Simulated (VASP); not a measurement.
Input of a VASP 6.6.1 run:

Contents of INCAR:

```
SYSTEM = Mg4HS4
ALGO = Normal
EDIFF = 1E-6
ENCUT = 520
GGA = PE
GGA_COMPAT = .FALSE.
ISIF = 2
ISMEAR = 0
LASPH = .TRUE.
LCHARG = .FALSE.
LREAL = .FALSE.
LWAVE = .FALSE.
NBANDS = 26
NELM = 120
PREC = Accurate
SIGMA = 0.05
```

KPOINTS

```
k-points
0
G
  3 3 3
  0 0 0
```

Contents of POSCAR:

```
Mg4HS4
1.0
    0.0000000000      5.2033000000      5.2033000000
    5.2033000000      0.0000000000      5.2033000000
    2.6016500000      2.6016500000      0.0000000000
Mg S H
4 4 1
Direct
    0.0000000000      0.0000000000      0.0000000000
    0.0000000000      0.5000000000      0.0000000000
    0.5000000000      0.0000000000      0.0000000000
    0.5000000000      0.5000000000      0.0000000000
    0.2500000000      0.2500000000      0.5000000000
    0.2500000000      0.7500000000      0.5000000000
    0.7500000000      0.2500000000      0.5000000000
    0.7500000000      0.7500000000      0.5000000000
    0.1250253685      0.1250194108      0.2499554129
```

Potentials or basis: VASP PAW PBE potentials, release 64 (Mg, S, H).

Launch:

```bash
$ cat potpaw_PBE.64/Mg/POTCAR potpaw_PBE.64/S/POTCAR potpaw_PBE.64/H/POTCAR > POTCAR
$ mpirun -np 1 vasp_std > vasp.out
```

Question: Estimate the band gap on the k mesh.

Answer: Zero (an odd number of electrons rules out a gap without spin polarisation).

Question: Estimate the pressure.

Answer: 2.8 GPa.

Question: What does it give for the largest force?

Answer: 0.368 eV/Å.

Forces in eV/Å, atoms in the order of the input:
```
Mg   0.000  0.000  0.124
Mg  -0.107  0.107 -0.029
Mg   0.107 -0.107 -0.029
Mg   0.000  0.000 -0.073
S    0.000  0.000  0.123
S   -0.203  0.203 -0.230
S    0.203 -0.203 -0.230
S    0.000  0.000 -0.004
H    0.000  0.000  0.346
```

Caveat: the k points lie up to 0.57 Å⁻¹ apart, too coarse for converged energies and pressures of a metal; an odd number of electrons without spin polarisation forces a metal; a magnetic or distorted state may lie lower.

Run time: the PBE single point behind this (9 atoms in its input) needed 67 s of wall time on one MPI rank of Intel Xeon (Emerald Rapids). The host was shared, so the time is rough.
